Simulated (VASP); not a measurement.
Input of a VASP 6.6.1 run:

File POSCAR:

```
Mg
1.0
    3.1892283725      0.0000000000      0.0000000000
   -1.5946141862      2.7619527890      0.0000000000
    0.0000000000      0.0000000000      5.1088791883
Mg
2
Direct
    0.3333333333      0.6666666667      0.2500000000
    0.6666666667      0.3333333333      0.7500000000
```

INCAR.step1

```
  PREC = Accurate
  ENCUT = 660
  ISMEAR = 0
  SIGMA = 0.1
  LREAL = F
  LASPH = T
  NELM = 120
  NBANDS = 9
  GGA = PE
  ALGO = Normal
  EDIFF = 1E-5
  LWAVE = T
  LCHARG = F
  GGA_COMPAT = F
```

Contents of INCAR.step2:

```
  PREC = Accurate
  ENCUT = 660
  EDIFF = 1E-6
  ISMEAR = 0
  SIGMA = 0.1
  LREAL = F
  LASPH = T
  NELM = 120
  ALGO = Normal
  ISIF = 2
  LWAVE = F
  LCHARG = F
  METAGGA = R2SCAN
  LMIXTAU = T
  NBANDS = 9
  ISTART = 1
  GGA_COMPAT = F
```

KPOINTS

```
Automatic mesh
0
Gamma
  15 15 8
```

Potentials or basis: VASP PAW PBE potentials, release 64 (Mg).

The run is started by

```bash
$ cat potpaw_PBE.64/Mg/POTCAR > POTCAR
$ cp INCAR.step1 INCAR
$ mpirun -np 1 vasp_std > vasp.out
$ cp INCAR.step2 INCAR
$ mpirun -np 1 vasp_std > vasp.out
```

Estimate the pressure.

-0.2 GPa.

What does it give for the band gap on the k mesh?

Zero (bands 2 and 3 overlap by 1.98 eV).

Stress tensor (GPa, compression positive):
```
-0.14  0.00  0.00
 0.00 -0.14  0.00
 0.00  0.00 -0.27
```

Caveat: the PAW data sets were made with another functional, which shifts forces and pressure a little.

Time and hardware: the r2SCAN single point behind this (2 atoms in its input) took 5.8 min on one MPI rank of Intel Xeon 8481C. The host was shared with other jobs, which can slow a run.
